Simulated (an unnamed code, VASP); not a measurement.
**Two plane-wave programs on MgGe5N**

```
CELL_PARAMETERS angstrom
3.86418 -0.00143 0.00076
-1.93324 3.33509 -0.00143
0.00243 -0.00331 10.07354
ATOMIC_POSITIONS crystal
Mg 0.99934 0.99762 0.00000
Ge 0.33315 0.66616 0.79416
Ge 0.33319 0.66623 0.20583
Ge 0.66703 0.33463 0.33040
Ge 0.66697 0.33426 0.66959
Ge 0.00077 0.00286 0.50003
N 0.33289 0.66490 0.99998
```

Change from the starting cell: cell x1, atoms moved at random (sigma 0.1 Å) and cell strained at random (1.5 %), then relaxed without symmetry.

Alike in both runs: functional PBE; k mesh 6 × 6 × 2; occupations gaussian, width 0.2 eV; no spin polarisation.

The unnamed code relaxed the structure, and its values are those at the end. VASP's run is a single point on that final structure, the one shown.

|  | VASP | unnamed code |
| --- | --- | --- |
| version | VASP 6.6.1 | unnamed code |
| potentials or method | VASP PAW PBE potentials, release 64 (Mg, Ge_d, N) | scalar-relativistic, plane waves, PAW |
| plane-wave cutoff (eV) | 520 | 420 |
| valence electrons in the cell | 77 | 85 |

VASP gave:

* gap on the k mesh at the Fermi level (eV): none
* pressure (GPa): -0.1
* rms of the force components (eV/Å): 0.004

Question: Which values does the unnamed code return?

Answer: gap on the k mesh at the Fermi level (eV): none; pressure (GPa): 0.0; rms of the force components (eV/Å): 0.004.

A gap of «none» marks a metal or a gap that the smearing closes. VASP's potentials hold 77 valence electrons a cell and the unnamed code's 85, so a difference there can come from the potentials and not from the codes.

Cost of the runs:

|  | unnamed code | VASP |
| --- | --- | --- |
| wall time | 188 s | not given |
| run on | 1 thread | 1 core |
| processor | Arm Neoverse V1 | Intel Xeon 8259CL |
| launch command | `dft run input.yaml --threads 1 --pin off --max-ram 2560MiB --backend cpu --events-out ev --progress --plain --runs-dir out` | `mpirun -np 1 vasp_std > vasp.out` |

Each run was timed once on a host shared with other jobs, which can slow it. The unnamed code's time covers its whole relaxation, of 6 steps. The unnamed code was a development build. These times show the scale of the cost.
